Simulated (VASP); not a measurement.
# LiGe16 (a cell with a defect) in VASP: a series of runs

LiGe16 (a cell with a defect) is run at these levels: PBEsol; tasks: single point.

Everything below comes from runs of VASP 6.6.1. Logs are shortened: lines on timing, memory, paths and dates and some standing lists are left out, and cuts for length are marked.

## Step 1: The cell of the first run

The cell holds a defect, 17 atoms: a = 8.004 Å, b = 8.004 Å, c = 8.004 Å, α = 60.00°, β = 60.00°, γ = 60.00°.

## Step 2: Single point, PBEsol

INCAR

```
  PREC = Accurate
  ENCUT = 520
  EDIFF = 1E-7
  ISMEAR = -1
  SIGMA = 0.15
  LREAL = Auto
  LASPH = True
  NELM = 80
  ALGO = Normal
  ISIF = 2
  LWAVE = False
  LCHARG = False
  GGA = PS
  NBANDS = 128
```

KPOINTS

```
Automatic mesh
0
Gamma
  2 2 2
```

POSCAR

```
LiGe16
1.0
    0.0000000000      5.6600000000      5.6600000000
    5.6600000000      0.0000000000      5.6600000000
    5.6600000000      5.6600000000      0.0000000000
Ge Li
16 1
Direct
    0.0242049470      0.0311484099      0.0215547703
    0.2197791519      0.1776413428      0.0408392226
    0.1018992933      0.0232597173      0.4444964664
    0.0747261484      0.1788957597      0.6630477032
    0.0259187279      0.5616431095     -0.0718021201
    0.1154151943      0.6498321555      0.1146554770
   -0.0661660777      0.5623321555      0.5194876325
    0.1333657244      0.6750795053      0.5715989399
    0.5664310954     -0.0693816254      0.0226855124
    0.6312632509      0.1085777385      0.1841077739
    0.4625618375     -0.0370848057      0.5596996466
    0.6891784452      0.0265636042      0.6444964664
    0.4817226148      0.4762455830     -0.0211219081
    0.6013957597      0.5728975265      0.1347173145
    0.5232155477      0.3929505300      0.5198056537
    0.5816342756      0.6078180212      0.6034717314
   -0.1126590106      0.4403268551      0.3457155477
```

Potentials or basis: VASP PAW PBE potentials, release 64 (Ge_d, Li_sv).

Command:

```bash
$ cat potpaw_PBE.64/Ge_d/POTCAR potpaw_PBE.64/Li_sv/POTCAR > POTCAR
$ mpirun -np 1 vasp_std > vasp.out
```

OUTCAR:

```text
PREC = Accurate
   ENCUT = 520
   EDIFF = 1E-7
   ISMEAR = -1
   LREAL = Auto
   LASPH = True
   NELM = 80
   ISIF = 2
   GGA = PS

 ion  position               nearest neighbor table
   1  0.024  0.031  0.022-   4 2.39   2 2.47   6 2.54  10 2.60
   2  0.220  0.178  0.041-   9 2.46   1 2.47   5 2.55   3 2.64
   3  0.102  0.023  0.444-   8 2.36   4 2.49   2 2.64  12 2.85
   4  0.075  0.179  0.663-   1 2.39   3 2.49   7 2.51  11 2.61
   5  0.026  0.562  0.928-   8 2.33   6 2.42   2 2.55  17 2.73  14 2.92
   6  0.115  0.650  0.115-   5 2.42  13 2.44  17 2.48   1 2.54   7 2.67
   7  0.934  0.562  0.519-  17 2.29  16 2.42   8 2.45   4 2.51   6 2.67
   8  0.133  0.675  0.572-   5 2.33   3 2.36   7 2.45  15 2.76
   9  0.566  0.931  0.023-  14 2.44   2 2.46  12 2.48  10 2.69
  10  0.631  0.109  0.184-  11 2.50  13 2.53   1 2.60   9 2.69
  11  0.463  0.963  0.560-  16 2.40  10 2.50  12 2.55   4 2.61
  12  0.689  0.027  0.644-  15 2.42   9 2.48  11 2.55   3 2.85
  13  0.482  0.476  0.979-   6 2.44  14 2.44  16 2.46  10 2.53
  14  0.601  0.573  0.135-   9 2.44  13 2.44  15 2.55   5 2.92
  15  0.523  0.393  0.520-  12 2.42  16 2.43  14 2.55  17 2.66   8 2.76
  16  0.582  0.608  0.603-  11 2.40   7 2.42  15 2.43  13 2.46  17 2.55
  17  0.887  0.440  0.346-   7 2.29   6 2.48  16 2.55  15 2.66   5 2.73

  LATTYP: Found a face centered cubic cell.
 ALAT       =    11.3200000000

  Lattice vectors:

 A1 = (   0.0000000000,   5.6600000000,   5.6600000000)
 A2 = (   5.6600000000,   0.0000000000,   5.6600000000)
 A3 = (   5.6600000000,   5.6600000000,   0.0000000000)

Analysis of symmetry for initial positions (statically):
=====================================================================
 Subroutine PRICEL returns:
 Original cell was already a primitive cell.

 Routine SETGRP: Setting up the symmetry group for a
 face centered cubic supercell.

 Subroutine GETGRP returns: Found  1 space group operations
 (whereof  1 operations were pure point group operations)
 out of a pool of 48 trial point group operations.

The static configuration has the point symmetry C_1 .

Analysis of symmetry for dynamics (positions and initial velocities):
=====================================================================
 Subroutine PRICEL returns:
 Original cell was already a primitive cell.

 Routine SETGRP: Setting up the symmetry group for a
 face centered cubic supercell.

 Subroutine GETGRP returns: Found  1 space group operations
 (whereof  1 operations were pure point group operations)
 out of a pool of 48 trial point group operations.

The dynamic configuration has the point symmetry C_1 .

 Subroutine INISYM returns: Found  1 space group operations
 (whereof  1 operations are pure point group operations),
 and found     1 'primitive' translations

----------------------------------------------------------------------------------------

                                     Primitive cell

  volume of cell :     362.6430

  direct lattice vectors                    reciprocal lattice vectors
     0.000000000  5.660000000  5.660000000    -0.088339223  0.088339223  0.088339223
     5.660000000  0.000000000  5.660000000     0.088339223 -0.088339223  0.088339223
     5.660000000  5.660000000  0.000000000     0.088339223  0.088339223 -0.088339223

  length of vectors
     8.004448763  8.004448763  8.004448763     0.153008022  0.153008022  0.153008022

  position of ions in fractional coordinates (direct lattice)
     0.024204947  0.031148410  0.021554770
     0.219779152  0.177641343  0.040839223
     0.101899293  0.023259717  0.444496466
     0.074726148  0.178895760  0.663047703
     0.025918728  0.561643109  0.928197880
     0.115415194  0.649832156  0.114655477
[... 9 lines left out ...]
     0.581634276  0.607818021  0.603471731
     0.887340989  0.440326855  0.345715548

  ion indices of the primitive-cell ions
   primitive index   ion index
                 1           1
                 2           2
                 3           3
                 4           4
                 5           5
                 6           6
[... 9 lines left out ...]
                16          16
                17          17

----------------------------------------------------------------------------------------

 KPOINTS: Automatic mesh

Automatic generation of k-mesh.
 Grid dimensions read from file:
 generate k-points for:    2    2    2

 Generating k-lattice:

  Cartesian coordinates                     Fractional coordinates (reciprocal lattice)
    -0.044169611  0.044169611  0.044169611     0.500000000  0.000000000  0.000000000
     0.044169611 -0.044169611  0.044169611     0.000000000  0.500000000  0.000000000
     0.044169611  0.044169611 -0.044169611     0.000000000  0.000000000  0.500000000

  Length of vectors
     0.076504011  0.076504011  0.076504011

  Shift w.r.t. Gamma in fractional coordinates (k-lattice)
     0.000000000  0.000000000  0.000000000

 Subroutine IBZKPT returns following result:
 ===========================================

 Found      8 irreducible k-points:

 Following reciprocal coordinates:
            Coordinates               Weight
  0.000000  0.000000  0.000000      1.000000
  0.500000  0.000000  0.000000      1.000000
  0.000000  0.500000  0.000000      1.000000
  0.000000  0.000000  0.500000      1.000000
  0.500000  0.500000  0.500000      1.000000
  0.500000  0.500000  0.000000      1.000000
  0.000000  0.500000  0.500000      1.000000
  0.500000  0.000000  0.500000      1.000000
   k-points           NKPTS =      8   k-points in BZ     NKDIM =      8   number of bands    NBANDS=    128
   number of dos      NEDOS =    301   number of ions     NIONS =     17
   total plane-waves  NPLWV = 216000
   dimension x,y,z NGX =    60 NGY =   60 NGZ =   60
   dimension x,y,z NGXF=   120 NGYF=  120 NGZF=  120
   ions per type =              16   1
   NGX,Y,Z   is equivalent  to a cutoff of  12.46, 12.46, 12.46 a.u.
   NGXF,Y,Z  is equivalent  to a cutoff of  24.92, 24.92, 24.92 a.u.
 SYSTEM =  unknown system
   PREC   = accura    normal or accurate (medium, high low for compatibility)
   ISTART =      0    job   : 0-new  1-cont  2-samecut
   ICHARG =      2    charge: 1-file 2-atom 10-const
   ISPIN  =      1    spin polarized calculation?
   LNONCOLLINEAR =      F non collinear calculations
   LSORBIT =      F    spin-orbit coupling
   LASPH  =      T    aspherical Exc in radial PAW
   ENCUT  =  520.0 eV  38.22 Ry    6.18 a.u.  14.88 14.88 14.88*2*pi/ulx,y,z
   NELM   =     80;   NELMIN=  2; NELMDL= -5     # of ELM steps
   EDIFF  = 0.1E-06   stopping-criterion for ELM
   LREAL  =      T    real-space projection
   EDIFFG = 0.1E-05   stopping-criterion for IOM
   NSW    =      0    number of steps for IOM
   IBRION =     -1    ionic relax: 0-MD 1-quasi-New 2-CG
   NFREE  =      0    steps in history (QN), initial steepest desc. (CG)
   ISIF   =      2    stress and relaxation
   ISYM   =      2    0-nonsym 1-usesym 2-fastsym
   POTIM  = 0.5000    time-step for ionic-motion
   TEBEG  =    0.0;   TEEND  =   0.0 temperature during run
   PSTRESS=    0.0 pullay stress
   NELECT =     227.0000    total number of electrons
   NUPDOWN=      -1.0000    fix difference up-down
   EMIN   =  10.00;   EMAX   =-10.00  energy-range for DOS
   EFERMI =   0.00;   METHOD = LEGACY
   ISMEAR =    -1;   SIGMA  =   0.15  broadening in eV -4-tet -1-fermi 0-gaus
   EFERMI_NEDOS =   21; number of points for ismear=-14 and -15
   IALGO  =     38    algorithm
   IMIX   =      4    mixing-type and parameters
     AMIX     =   0.40;   BMIX     =  1.00
     AMIX_MAG =   1.60;   BMIX_MAG =  1.00
  volume/ion in A,a.u.               =      21.33       143.96
  Fermi-wavevector in a.u.,A,eV,Ry     =   1.400416  2.646402 26.683264  1.961165
  Thomas-Fermi vector in A             =   2.523379
   LORBIT       =      0    0 simple, 1 ext, 2 COOP (PROOUT), +10 PAW based schemes
   GGA     = PS    functional components
   LHFCALC =     F    Hartree Fock is set to
   AEXX    =    0.0000 exact exchange contribution
   IVDW    =     0    specifies the selected vdW correction
   LEPSILON=     F    determine dielectric tensor
   LRPA    =     F    only Hartree local field effects (RPA)
 non-spin polarized calculation
  energy-cutoff  :      520.00
  volume of cell :      362.64
 maximum number of plane-waves:      9841
 NGX is ok and might be reduce to    60

 number of electron     227.0000013 magnetization

 Free energy of the ion-electron system (eV)
  ---------------------------------------------------
  ext. energy  EPLUGINS =         0.00000000
  ---------------------------------------------------
  free energy    TOTEN  =       -76.51342831 eV

  energy without entropy =      -76.09137567  energy(sigma->0) =      -76.30240199

 E-fermi :   4.9088     XC(G=0): -10.3223

 val. band max:        4.8942698286   @ k =   0.0000   0.5000   0.0000
 cond. band min:       4.9674589833   @ k =   0.5000   0.5000   0.5000
 fundamental gap:      0.0731891547
 Fermi energy:         4.9088387564

 k-point     1 :       0.0000    0.0000    0.0000
  band No.  band energies     occupation
      1     -41.1101      2.00000
      2     -19.9242      2.00000
      3     -19.8910      2.00000
      4     -19.8712      2.00000
      5     -19.8413      2.00000
      6     -19.8198      2.00000
[... 117 lines left out ...]
    124       6.0965      0.00073
    125       7.3124      0.00000

 k-point     2 :       0.5000    0.0000    0.0000
  band No.  band energies     occupation
      1     -41.1101      2.00000
      2     -19.9229      2.00000
      3     -19.8926      2.00000
      4     -19.8774      2.00000
      5     -19.8430      2.00000
      6     -19.8144      2.00000
[... 885 lines left out ...]
    124       8.2898      0.00000
    125       8.5570      0.00000
 [bands above 125 left out]

------------------------ aborting loop because EDIFF is reached ----------------------------------------

  FORCE on cell =-STRESS in cart. coord.  units (eV):
  Direction    XX          YY          ZZ          XY          YZ          ZX
  --------------------------------------------------------------------------------------
  -------------------------------------------------------------------------------------
  Total        4.0292033      4.3524169      3.8649862      2.1494949      0.5514624      3.2827305
  in kB       17.8012488     19.2292250     17.0757284      9.4965906      2.4363920     14.5032899
  external PRESSURE =      18.0354007 kB  Pullay stress =       0.0000000 kB

 VOLUME and BASIS-vectors are now :
 -----------------------------------------------------------------------------
  energy-cutoff  :      520.00
  volume of cell :      362.64
      direct lattice vectors                 reciprocal lattice vectors
     0.000000000  5.660000000  5.660000000    -0.088339223  0.088339223  0.088339223
     5.660000000  0.000000000  5.660000000     0.088339223 -0.088339223  0.088339223
     5.660000000  5.660000000  0.000000000     0.088339223  0.088339223 -0.088339223

 POSITION                                       TOTAL-FORCE (eV/Angst)
 -----------------------------------------------------------------------------------
      0.29830      0.25900      0.31330         0.325133      0.024571     -1.142717
      1.23660      1.47510      2.24940         0.600548     -0.038606     -0.505178
      2.64750      3.09260      0.70840         0.494805     -0.890924      0.358030
      4.76540      4.17580      1.43550        -0.658121     -0.082723      0.544382
      8.43250      5.40030      3.32560         0.598010      0.319116     -1.633380
      4.32700      1.30220      4.33130         0.855193      0.172467      0.799194
[... 9 lines left out ...]
      6.85590      6.70770      6.73230         0.542171      0.151926     -0.611767
      4.44900      6.97910      7.51460        -1.133705     -0.504145     -0.729143
 -----------------------------------------------------------------------------------
    total drift:                               -0.005299     -0.000528      0.003398

  FREE ENERGIE OF THE ION-ELECTRON SYSTEM (eV)
  ---------------------------------------------------
  free  energy   TOTEN  =       -76.5134283113 eV

  energy  without entropy=      -76.0913756738  energy(sigma->0) =      -76.30240199
```

It took 39 min on 1 thread of Intel Xeon 8259CL, shared host; peak memory 0.62 GiB.

Results:

```yaml
Free_energy: -76.5134 eV
Largest_force: 1.768 eV/Å
Band_gap_on_the_k_mesh: zero (an odd number of electrons rules out a gap without spin polarisation)
```

Forces on the atoms (eV/Å):
```
Ge   0.325  0.025 -1.143
Ge   0.601 -0.039 -0.505
Ge   0.495 -0.891  0.358
Ge  -0.658 -0.083  0.544
Ge   0.598  0.319 -1.633
Ge   0.855  0.172  0.799
Ge  -0.303  0.729  0.996
Ge  -1.389  0.185  0.197
Ge   0.532  0.493  0.757
Ge  -0.820 -0.396 -0.003
Ge   0.823 -0.668  0.619
Ge  -0.598  0.585  0.066
Ge  -0.031  0.632 -0.444
Ge  -0.204  0.724  0.748
Ge   0.366 -1.436 -0.015
Ge   0.542  0.152 -0.612
Li  -1.134 -0.504 -0.729
```

Levels at points of the mesh, in eV from the Fermi level:
| k point | band 111 | band 112 | band 113 | band 114 | band 115 | band 116 |
| --- | --- | --- | --- | --- | --- | --- |
| (0.00, 0.00, 0.00) | -0.56 | -0.49 | -0.39 | -0.18 | -0.16 | 0.08 |
| (0.50, 0.00, 0.00) | -0.88 | -0.64 | -0.48 | -0.02 | 0.20 | 0.48 |
| (0.00, 0.50, 0.00) | -0.82 | -0.44 | -0.39 | -0.01 | 0.40 | 0.49 |
| (0.00, 0.00, 0.50) | -0.83 | -0.44 | -0.26 | -0.13 | 0.10 | 0.41 |
| (0.50, 0.50, 0.50) | -0.84 | -0.65 | 0.06 | 0.16 | 0.45 | 0.57 |
| (0.50, 0.50, 0.00) | -1.04 | -1.02 | -0.76 | 0.46 | 0.87 | 1.20 |
| (0.00, 0.50, 0.50) | -1.26 | -1.03 | -0.58 | 0.59 | 0.99 | 1.18 |
| (0.50, 0.00, 0.50) | -1.03 | -0.89 | -0.70 | 0.72 | 1.16 | 1.24 |

Caveat: the k points lie up to 0.48 Å⁻¹ apart, too coarse for converged energies and pressures of a metal; the cutoff is under 1.25 times the usual one of these potentials, so pressure, stress and relaxed cells hold a basis-set (Pulay) error; the atoms stand as in a frame of molecular dynamics; the PAW data sets were made with another functional, which shifts forces and pressure a little; an odd number of electrons without spin polarisation forces a metal; a magnetic or distorted state may lie lower.

## Step 3: Single point, PBEsol

INCAR

```
SYSTEM = LiGe16
ALGO = Normal ; EDIFF = 1E-7
ENCUT = 520 ; GGA = PS
ISIF = 2 ; ISMEAR = -1
LASPH = .True. ; LCHARG = .False.
LREAL = Auto ; LWAVE = .False.
NBANDS = 128 ; NELM = 60
PREC = Accurate ; SIGMA = 0.15
```

KPOINTS

```
k-points
0
Gamma
  2 2 2
  0 0 0
```

POSCAR

```
LiGe16
1.0
    0.0000000000      5.6600000000      5.6600000000
    5.6600000000      0.0000000000      5.6600000000
    5.6600000000      5.6600000000      0.0000000000
Ge Li
16 1
Direct
   -0.0435954064      0.1297438163      0.0027296820
    0.2046819788      0.2384452297      0.0101590106
    0.2158922261      0.0106625442      0.3919876325
    0.1449823322      0.1432155477      0.6532155477
   -0.0676148410      0.6483922261     -0.0544346290
    0.0790636042      0.7150000000      0.1353003534
   -0.0687985866      0.4929858657      0.5085335689
    0.1107243816      0.6718021201      0.5495406360
    0.5565017668     -0.0875795053     -0.0058657244
    0.6083127208      0.0793904594      0.2002561837
    0.5664310954      0.0219434629      0.5554770318
    0.8322526502     -0.0303268551      0.6618816254
    0.3939310954      0.4413515901      0.0169346290
    0.5821201413      0.5395583039      0.1383215548
    0.4790194346      0.3617756184      0.5609628975
    0.5714134276      0.5718021201      0.6289045936
   -0.0999293286      0.3380742049      0.3228798587
```

Potentials or basis: VASP PAW PBE potentials, release 64 (Ge_d, Li_sv).

Command:

```bash
$ cat potpaw_PBE.64/Ge_d/POTCAR potpaw_PBE.64/Li_sv/POTCAR > POTCAR
$ mpirun -np 1 vasp_std > vasp.out
```

It took 38 min on 1 thread of Intel Xeon 8259CL, shared host; peak memory 0.62 GiB.

Results (log left out):

```
Free energy            : -75.5098 eV
Largest force          : 1.635 eV/Å
Band gap on the k mesh : zero (an odd number of electrons rules out a gap without spin polarisation)
```

Forces on the atoms (eV/Å):
```
Ge   0.295  0.631 -0.628
Ge  -0.340  0.088  0.430
Ge  -0.829  0.323 -0.455
Ge  -0.591  0.119  0.524
Ge  -0.451  0.896 -0.269
Ge   0.121 -0.218 -0.378
Ge   0.183  0.560  1.525
Ge  -0.875  0.459 -0.077
Ge   1.259 -0.031 -0.435
Ge  -0.308 -0.479 -0.230
Ge  -0.212 -0.738 -1.071
Ge   0.515 -0.392  1.279
Ge  -0.293  0.185  0.339
Ge   0.059  0.346 -0.005
Ge   0.631 -0.848  0.265
Ge   0.744 -0.431 -0.401
Li   0.093 -0.469 -0.413
```

Levels at points of the mesh, in eV from the Fermi level:
| k point | band 111 | band 112 | band 113 | band 114 | band 115 | band 116 | band 117 | band 118 |
| --- | --- | --- | --- | --- | --- | --- | --- | --- |
| (0.00, 0.00, 0.00) | -0.41 | -0.20 | -0.09 | -0.06 | 0.13 | 0.30 | 0.40 | 0.44 |
| (0.50, 0.00, 0.00) | -0.73 | -0.61 | -0.51 | -0.16 | 0.31 | 0.70 | 0.89 | 1.31 |
| (0.00, 0.50, 0.00) | -0.87 | -0.57 | -0.47 | -0.09 | 0.24 | 0.70 | 0.73 | 0.91 |
| (0.00, 0.00, 0.50) | -0.89 | -0.65 | -0.33 | -0.25 | 0.18 | 0.71 | 0.76 | 0.83 |
| (0.50, 0.50, 0.50) | -0.80 | -0.41 | -0.34 | -0.06 | 0.16 | 0.50 | 0.64 | 1.12 |
| (0.50, 0.50, 0.00) | -0.82 | -0.65 | -0.38 | -0.08 | 0.49 | 0.72 | 0.91 | 1.33 |
| (0.00, 0.50, 0.50) | -0.86 | -0.38 | -0.34 | 0.14 | 0.32 | 0.83 | 1.16 | 1.54 |
| (0.50, 0.00, 0.50) | -0.71 | -0.40 | 0.13 | 0.24 | 0.48 | 0.74 | 0.99 | 1.28 |

Caveat: the k points lie up to 0.48 Å⁻¹ apart, too coarse for converged energies and pressures of a metal; the cutoff is under 1.25 times the usual one of these potentials, so pressure, stress and relaxed cells hold a basis-set (Pulay) error; the atoms stand as in a frame of molecular dynamics; the PAW data sets were made with another functional, which shifts forces and pressure a little; an odd number of electrons without spin polarisation forces a metal; a magnetic or distorted state may lie lower.

The gap in the log of VASP goes by the Fermi energy; the results here count the filled bands.